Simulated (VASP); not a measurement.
Crystal: Ni.

```
Ni
1.0
     0.00000    1.76775    1.76775
     1.76775    0.00000    1.76775
     1.76775    1.76775    0.00000
Ni
1
Cartesian
  0.0000 0.0000 0.0000
```

Base run:

- Program: VASP 6.6.1
- Functional: PBE
- Potentials or basis: VASP PAW PBE potentials, release 64 (Ni)
- Cutoff: 600 eV
- k mesh: 12 × 12 × 12
- Occupations: fermi-dirac, width 0.1 eV
- Spin: no spin polarisation

Its results: band gap on the k mesh zero (bands 5 and 6 overlap by 0.94 eV); pressure -3.5 GPa.

Question: The run is repeated on the same cell with these changes: occupations from fermi-dirac, width 0.1 eV to fermi-dirac, width 0.01 eV. What comes out?

Answer: Band gap on the k mesh zero (bands 5 and 6 overlap by 0.94 eV); pressure -4.2 GPa.

Caveats: the cell stands under tension; the run has no spin polarisation.

Of two timed runs behind this (PBE single point), the shorter needed 9.2 s of wall time and the longer 10 s, on one MPI rank of Intel Xeon 8481C. Launch command: `mpirun -np 1 vasp_std > vasp.out`. The hosts were shared, so the times are rough.
